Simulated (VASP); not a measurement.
Input of a VASP 6.6.1 run:

The input INCAR:

```
SYSTEM = InP
  ALGO = Normal
  EDIFF = 1E-8
  ENCUT = 600
  GGA = PS
  IBRION = 6
  ISIF = 3
  ISMEAR = -1
  LASPH = .TRUE.
  LCHARG = .TRUE.
  LREAL = .FALSE.
  LWAVE = .FALSE.
  NBANDS = 16
  NELM = 60
  NFREE = 2
  NSW = 1
  POTIM = 0.015
  PREC = Accurate
  SIGMA = 0.15
```

KPOINTS

```
k-points
0
G
  14 14 14
  0 0 0
```

The input POSCAR:

```
InP
1.0
    0.0000000000      2.5772686321      2.5772686321
    2.5772686321      0.0000000000      2.5772686321
    2.5772686321      2.5772686321      0.0000000000
In P
1 1
Direct
    0.0000000000      0.0000000000      0.0000000000
    0.5000000000      0.5000000000      0.5000000000
```

Potentials or basis: VASP PAW PBE potentials, release 64 (In_d, P).

Launch:

```console
$ cat potpaw_PBE.64/In_d/POTCAR potpaw_PBE.64/P/POTCAR > POTCAR
$ mpirun -np 1 vasp_std > vasp.out
```

**Question.** Estimate the elastic constants C11, C12, C44.

**Answer.** 354, 90, 34 GPa.

**Question.** Predict the Voigt bulk modulus.

**Answer.** 178 GPa.

**Question.** What does it give for the highest phonon frequency at Γ, LO-TO splitting left out?

**Answer.** 270 cm⁻¹.

Elastic tensor in Voigt notation (GPa, in the Cartesian axes of the cell as first typed):
```
354  90  90   0   0   0
 90 354  90   0   0   0
 90  90 354   0   0   0
  0   0   0  34   0   0
  0   0   0   0  34   0
  0   0   0   0   0  34
```

On the elastic constants: the cell is under a pressure of 22.1 GPa, the mean of the first three numbers on OUTCAR's first "in kB" line. VASP's IBRION = 6 tables leave the pressure out of the nine constants of the upper-left block (C11, C12, …, C33). This is a convention, and it matters only for a stressed cell: the moduli and the test of stability need the slopes of stress against strain, which include it. So 22.1 GPa was added to those nine, and the others, such as C44, are unchanged. That makes C11 354 GPa in place of 332, and the Voigt bulk modulus 178 GPa in place of 156.

Caveat: the cell is under stress, which shifts elastic constants; the PAW data sets were made with another functional, which shifts forces and pressure a little.

Cost: the PBEsol elastic-constant run behind this (2 atoms in its input) took 2 h of wall time on one MPI rank of Intel Xeon 8259CL. The host was shared, so the time is rough.
